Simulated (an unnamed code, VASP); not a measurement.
# Two plane-wave programs on MgF2

```xyz
6
Lattice="4.7145 0.0000 0.0000 0.0000 4.7145 0.0000 0.0000 0.0000 3.1070" Properties=species:S:1:pos:R:3 pbc="T T T"
Mg    0.0000    0.0000    0.0000
Mg    2.3572    2.3572    1.5535
F     1.4347    1.4347    0.0000
F     0.9225    3.7919    1.5535
F     3.7919    0.9225    1.5535
F     3.2797    3.2797    0.0000
```

Change from the starting cell: hydrostatic strain +2.0%.

Alike in both runs: task single point; functional PBE; k mesh 6 × 6 × 8; occupations fermi-dirac, width 0.02 eV; no spin polarisation.

```csv
,VASP,unnamed code
version,VASP 6.6.1,unnamed code
potentials or method,"VASP PAW PBE potentials, release 64 (Mg, F)","plane waves, PAW"
plane-wave cutoff (eV),600,420
valence electrons in the cell,32,48
```

```csv
,VASP,unnamed code,unnamed code less VASP
gap on the k mesh at the Fermi level (eV),6.72,6.76,+0.040
pressure (GPa),-2.0,-1.0,+0.99
"traceless stress, the component that is largest in VASP (GPa)",-0.24,-0.17,+0.069
rms of the force components (eV/Å),0.013,0.014,+0.0011
```

Atom by atom the forces differ by 0.001 eV/Å (rms over components). VASP's potentials hold 32 valence electrons a cell and the unnamed code's 48, so a difference there can come from the potentials and not from the codes.

Run times:

- unnamed code: 2.3 s of wall time on 2 threads of an AMD EPYC 7R13 (Zen 3), started by `dft run input.yaml --threads 2 --pin off --max-ram 29491MiB --backend cpu --events-out ev --progress --plain --runs-dir out`.

Each run was timed once on a shared host, so it is rough. A time includes anything else that the run computed. The unnamed code was a development build. These times show the scale of the cost.
